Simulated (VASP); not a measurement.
Write the native input for VASP 6.6.1 that does the following.

* Task: single point
* Functional: PBE
* Potentials or basis: VASP PAW PBE potentials, release 64 (Al, N)
* Cutoff: 520 eV
* k mesh: 6 × 6 × 1
* Occupations: gaussian, width 0.1 eV
* Spin: no spin polarisation
* Dipole correction: yes
* Further INCAR settings: ALGO = Normal; EDIFF = 1e-06; NBANDS = 11; NELMDL = -8

The structure of AlN lies in POSCAR:

```
AlN
1.0
    3.2583480477      0.0000000000      0.0000000000
   -1.6291740239      2.8218121837      0.0000000000
    0.0000000000      0.0000000000     28.0000000000
Al N
1 1
Direct
    0.3333333333      0.6666666667      0.5068571429
    0.6666666667      0.3333333333      0.4931428571
```

These files were run (other wordings do the same):

INCAR

```
SYSTEM = AlN
ALGO = Normal ; DIPOL = 0.5 0.5 0.500
EDIFF = 1E-6 ; ENCUT = 520
GGA = PE ; GGA_COMPAT = .FALSE.
IDIPOL = 3 ; ISIF = 2
ISMEAR = 0 ; LASPH = .TRUE.
LCHARG = .FALSE. ; LDIPOL = .TRUE.
LREAL = .FALSE. ; LWAVE = .FALSE.
NBANDS = 11 ; NELM = 120
NELMDL = -8 ; PREC = Accurate
SIGMA = 0.1
```

KPOINTS

```
k-points
0
G
  6 6 1
  0 0 0
```

Potentials or basis: VASP PAW PBE potentials, release 64 (Al, N).

The run is started by

```console
$ cat potpaw_PBE.64/Al/POTCAR potpaw_PBE.64/N/POTCAR > POTCAR
$ mpirun -np 1 vasp_std > vasp.out
```

Results of the run:

```yaml
Largest_force: 2.376 eV/Å
Band_gap_on_the_k_mesh: 1.97 eV (least direct gap 2.46 eV)
```

Wall time 40 s on 1 thread of Intel(R) Xeon(R) Processor (Emerald Rapids), on a shared host, peak memory 0.33 GiB.
